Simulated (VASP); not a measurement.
Input of a VASP 6.6.1 run:

Contents of INCAR:

```
PREC = Accurate ; ENCUT = 650
EDIFF = 1E-6 ; ISMEAR = -1
SIGMA = 0.05 ; LREAL = False
LASPH = True ; NELM = 120
ALGO = Normal ; ISIF = 2
LWAVE = False ; LCHARG = True
GGA = PE ; IVDW = 12
LELF = True ; LVHAR = True
NBANDS = 56 ; GGA_COMPAT = False
```

KPOINTS

```
Automatic mesh
0
Gamma
  1 1 1
```

Contents of POSCAR:

```
LiH16ClO8
1.0
    6.5731380000      0.0000000000      0.0000000000
    0.0000000000      6.5731380000      0.0000000000
    0.0000000000      0.0000000000      6.5731380000
O H Li Cl
8 16 1 1
Direct
    0.8454257312      0.4135011314      0.1713641186
    0.8004548208      1.1141253995      0.8563641901
    0.5717969104      0.7570508941      0.1760954965
    0.3396551236      0.0139050785      0.7601696480
    0.1455012811      0.6082330844      0.9586441058
    0.2577764228      0.1426259421      0.1360080984
    0.2043620566      0.6973381663      0.5254567910
    0.7532171088      0.8036952822      0.5743223404
    0.7127341614      0.5052989911      0.1615818807
    0.8776477841      0.3979834289      0.3183715297
    0.7368778809      1.2169225718      0.9464429318
    0.9115737415      1.0628409140      0.9337701414
    0.4463469351      0.7032105518      0.2288404716
    0.5622428740      0.7963624071      0.0416087415
    0.2187235381     -0.0318873573      0.6758872246
    0.3048467870      0.0717009136      0.9014263811
    0.0441645984      0.5078700615      0.9856935911
    0.0753825646      0.7115475135      0.8812990082
    0.1888291407      0.0218464910      0.1882206033
    0.3249741600      0.1988091533      0.2551597121
    0.2856474335      0.6182587373      0.6288472872
    0.1214488422      0.6134817191      0.4249568471
    0.6296535992      0.7214970993      0.5476531909
    0.8226360073      0.7592112017      0.4521888936
    0.6161440700      1.0894339964      0.6153073311
    0.5172567501      0.3656244552      0.4751611787
```

Potentials or basis: VASP PAW PBE potentials, release 64 (O, H, Li_sv, Cl).

Run with:

```bash
$ cat potpaw_PBE.64/O/POTCAR potpaw_PBE.64/H/POTCAR potpaw_PBE.64/Li_sv/POTCAR potpaw_PBE.64/Cl/POTCAR > POTCAR
$ mpirun -np 1 vasp_gam > vasp.out
```

Problem. Predict the pressure.

Solution. -0.4 GPa.

Problem. Predict the largest force.

Solution. 3.069 eV/Å.

Problem. What does it give for the dispersion energy per atom?

Solution. -0.042 eV.

Stress tensor (GPa, compression positive):
```
-0.91  0.66 -2.18
 0.66  0.23 -1.60
-2.18 -1.60 -0.46
```

Caveat: the k points lie up to 0.96 Å⁻¹ apart, too coarse for converged energies, forces and pressures; the atoms stand as in a frame of molecular dynamics.

Time and hardware: the PBE+D3(BJ) single point behind this (26 atoms in its input) needed 57 s of wall time on one MPI rank of Intel Xeon 8481C. The host was shared, so the time is rough.
